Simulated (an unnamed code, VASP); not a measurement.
## Pd in VASP and in the unnamed code

```
Pd
1.0
     3.19091    1.84227    5.44178
    -3.19091    1.84227    5.44178
     0.00000   -3.68454    5.44178
Pd
12
Direct
  0.01019 0.65361 0.01019
  0.01019 0.01019 0.65361
  0.65361 0.01019 0.01019
  0.98981 0.34639 0.98981
  0.34639 0.98981 0.98981
  0.98981 0.98981 0.34639
  0.22118 0.63060 0.22118
  0.22118 0.22118 0.63060
  0.63060 0.22118 0.22118
  0.77882 0.36940 0.77882
  0.36940 0.77882 0.77882
  0.77882 0.77882 0.36940
```

Alike in both runs: task relaxation of cell and atoms; functional PBEsol; k mesh 3 × 3 × 3; occupations gaussian, width 0.1 eV; no spin polarisation.

```csv
,VASP,unnamed code
version,VASP 6.6.1,unnamed code
potentials or method,"VASP PAW PBE potentials, release 64 (Pd)","scalar-relativistic, plane waves, PAW"
plane-wave cutoff (eV),600,420
valence electrons in the cell,120,216
```

```csv
,VASP,unnamed code,unnamed code less VASP
"gap on the k mesh at the Fermi level, each at its own relaxed structure (eV)",none,none,-
relaxed volume (Å³/atom),17.56,18.86,+1.303
relaxed length of the cell vector where the two differ most in proportion (Å),9.266,7.431,-1.8350
```

VASP's potentials were made for PBE, not for PBEsol. A gap of «none» marks a metal or a gap that the smearing closes. One of these differences is far larger than is usual between the two programs; its cause wasn't traced. VASP's potentials hold 120 valence electrons a cell and the unnamed code's 216, so a difference there can come from the potentials and not from the codes.

The k mesh is coarse, so the values compare programs but aren't converged.
